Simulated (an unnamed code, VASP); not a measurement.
## One calculation of CdF2, two programs

INCAR

```
SYSTEM = CdF2
  PREC = Accurate
  ENCUT = 520
  EDIFF = 1E-7
  ISMEAR = 0
  SIGMA = 0.05
  LREAL = .FALSE.
  LASPH = .TRUE.
  NELM = 80
  ALGO = Normal
  ISIF = 2
  LWAVE = .FALSE.
  LCHARG = .FALSE.
  GGA = PS
  NBANDS = 20
```

File KPOINTS:

```
regular mesh
0
G
  8 8 8
  0 0 0
```

Contents of POSCAR:

```
CdF2
1.0
    0.0000000000      2.6449616790      2.8939784274
    2.5372787607      0.0000000000      2.8939784274
    2.5372787607      2.6449616790      0.0000000000
Cd F
1 2
Direct
    0.0000000000      0.0000000000      0.0000000000
    0.2500000000      0.2500000000      0.2500000000
    0.7500000000      0.7500000000      0.7500000000
```

Input for the unnamed code:

```yaml
crystal:
  lattice:
    - [0.0, 2.644961679, 2.8939784274]
    - [2.5372787607, 0.0, 2.8939784274]
    - [2.5372787607, 2.644961679, 0.0]
  atoms:
    - { symbol: Cd, position: [0.0, 0.0, 0.0] }
    - { symbol: F, position: [0.25, 0.25, 0.25] }
    - { symbol: F, position: [0.75, 0.75, 0.75] }
basis:
  ecutwfc: 520.0
kpoints:
  mp_grid: { grid: [8, 8, 8] }
hamiltonian:
  xc: pbesol
scf:
  occupations: { method: gaussian, width: 0.05 }
output:
  forces: true
  stress: true
  eigenvalues: true
  write_density: true
  write_potential: true
  elf: true
  volumetric_format: npy
```

Change from the starting cell: strain +e along x and -e along y -0.0200, strain +e along z and -e/2 along x and y +0.0750.

Alike in both runs: task single point; functional PBEsol; k mesh 8 × 8 × 8; occupations gaussian, width 0.05 eV; no spin polarisation.

|  | VASP | unnamed code |
| --- | --- | --- |
| version | VASP 6.6.1 | unnamed code |
| potentials or method | VASP PAW PBE potentials, release 64 (Cd, F) | scalar-relativistic, plane waves, PAW |
| plane-wave cutoff (eV) | 520 | 520 |
| valence electrons in the cell | 26 | 34 |

The unnamed code gave:

| Property | Result |
| --- | --- |
| gap on the k mesh at the Fermi level (eV) | 2.62 |
| least direct gap on the mesh (eV) | 3.14 |
| pressure (GPa) | 0.3 |
| traceless stress, the component that is largest in VASP (GPa) | -8.37 |

Which values does VASP return?

gap on the k mesh at the Fermi level (eV): 2.59; least direct gap on the mesh (eV): 3.11; pressure (GPa): 1.1; traceless stress, the component that is largest in VASP (GPa): -8.23.

VASP's potentials were made for PBE, not for PBEsol. VASP's potentials hold 26 valence electrons a cell and the unnamed code's 34, so a difference there can come from the potentials and not from the codes.

Cost of the runs:

|  | unnamed code | VASP |
| --- | --- | --- |
| wall time | 5.8 s | not given |
| run on | 1 thread | 1 core |
| processor | Arm Neoverse V1 | virtual AMD Turin |
| launch command | `dft run input.yaml --threads 1 --pin off --max-ram 2048MiB --backend cpu --events-out ev --progress --plain --runs-dir out` | `mpirun -np 1 vasp_std > vasp.out` |

Each time is that of a single run on a shared host, so it is rough. A run may also have computed things that aren't shown. The unnamed code was a development build. These times show the scale of the cost.
